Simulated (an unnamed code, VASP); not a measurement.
Two plane-wave programs on Mo

Contents of INCAR:

```
SYSTEM = Mo
PREC = Accurate
ENCUT = 520
EDIFF = 1E-7
ISMEAR = 1
SIGMA = 0.1
LREAL = .False.
LASPH = .True.
NELM = 80
ALGO = Normal
ISIF = 2
LWAVE = .False.
LCHARG = .False.
GGA = CA
NBANDS = 13
```

KPOINTS

```
Automatic mesh
0
Gamma
  14 14 14
  0 0 0
```

File POSCAR:

```
Mo
1.0
   -1.5565618036      1.5565618036      1.5565618036
    1.5565618036     -1.5565618036      1.5565618036
    1.5565618036      1.5565618036     -1.5565618036
Mo
1
Direct
    0.0000000000      0.0000000000      0.0000000000
```

Input for the unnamed code:

```yaml
crystal:
  lattice:
    - [-1.5565618036, 1.5565618036, 1.5565618036]
    - [1.5565618036, -1.5565618036, 1.5565618036]
    - [1.5565618036, 1.5565618036, -1.5565618036]
  atoms:
    - { symbol: Mo, position: [0.0, 0.0, 0.0] }
hamiltonian:
  xc: lda
  pseudopotentials:
    kind: paw
    paw:
      Mo: "pseudopotentials/Mo.paw"
basis:
  ecutwfc: 420
  fft_grid_basis: typed
kpoints:
  mp_grid: { grid: [14, 14, 14], shift: [0, 0, 0] }
magnetization:
  spin_polarized: false
scf:
  occupations: { method: methfessel_paxton, width: 0.1 }
  lower_state_search: "off"
output:
  stress: true
```

Alike in both runs: task single point; functional LDA; k mesh 14 × 14 × 14; occupations methfessel-paxton of order 1, width 0.1 eV; no spin polarisation.

|  | VASP | unnamed code |
| --- | --- | --- |
| version | VASP 6.6.1 | unnamed code |
| potentials or method | VASP PAW LDA potentials, release 64 (Mo_sv), cutoff 520 eV | plane waves (420 eV) with PAW, scalar-relativistic |
| valence electrons in the cell | 14 | 14 |

```csv
,VASP,unnamed code,unnamed code less VASP
pressure (GPa),1.4,0.2,-1.23
```

LDA's correlation is that of Perdew and Zunger in VASP and of Perdew and Wang (1992) in the unnamed code.

Cost of the runs:

|  | unnamed code | VASP |
| --- | --- | --- |
| wall time | 0.67 s | not given |
| run on | 2 threads | 1 core |
| processor | Arm Neoverse V1 | Intel Xeon Platinum 8259CL (Skylake/Cascade Lake) |
| launch command | `dft run input.yaml --threads 2 --pin off --max-ram 5120MiB --backend cpu --events-out ev --progress --plain --runs-dir out` | `mpirun -np 1 vasp_std > vasp.out` |

Each run was timed once on a host shared with other jobs, which can slow it. A time includes anything else that the run computed. The unnamed code was a development build. These times show the scale of the cost.
